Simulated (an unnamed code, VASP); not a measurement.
# P: VASP beside the unnamed code

```
P
1.0
     3.49526    0.00000    0.00000
     0.00000    5.00079    0.00000
     0.00000    0.00000    7.00660
P
8
Direct
  0.24999 0.52353 0.12501
  0.24999 0.97647 0.62501
  0.74999 0.02353 0.87499
  0.25001 0.97647 0.12501
  0.75001 0.02353 0.37499
  0.75001 0.47647 0.87499
  0.74999 0.47647 0.37499
  0.25001 0.52353 0.62501
```

Alike in both runs: functional PBE; k mesh 6 × 4 × 4; occupations gaussian, width 0.1 eV; no spin polarisation.

The unnamed code relaxed the structure, and its values are those at the end. VASP's run is a single point on that final structure, the one shown.

|  | VASP | unnamed code |
| --- | --- | --- |
| version | VASP 6.6.1 | unnamed code |
| potentials or method | VASP PAW PBE potentials, release 64 (P) | scalar-relativistic, plane waves, PAW |
| plane-wave cutoff (eV) | 520 | 420 |
| valence electrons in the cell | 40 | 40 |

|  | VASP | unnamed code | unnamed code less VASP |
| --- | --- | --- | --- |
| gap on the k mesh at the Fermi level (eV) | none | none | - |
| pressure (GPa) | -0.3 | 0.0 | +0.26 |
| rms of the force components (eV/Å) | 0.020 | 0.000 | -0.0200 |

A gap of «none» marks a metal or a gap that the smearing closes.

Cost of the runs:

|  | VASP | unnamed code |
| --- | --- | --- |
| wall time | not given | 107 s |
| run on | 1 core | 1 thread |
| processor | virtual AMD Turin | Arm Neoverse V1 |
| launch command | `mpirun -np 1 vasp_std > vasp.out` | `dft run input.yaml --threads 1 --pin off --max-ram 2560MiB --backend cpu --events-out ev --progress --plain --runs-dir out` |

Each run was timed once on a host shared with other jobs, which can slow it. The unnamed code's time covers its whole relaxation, of 16 steps. The unnamed code was a development build. These times show the scale of the cost.
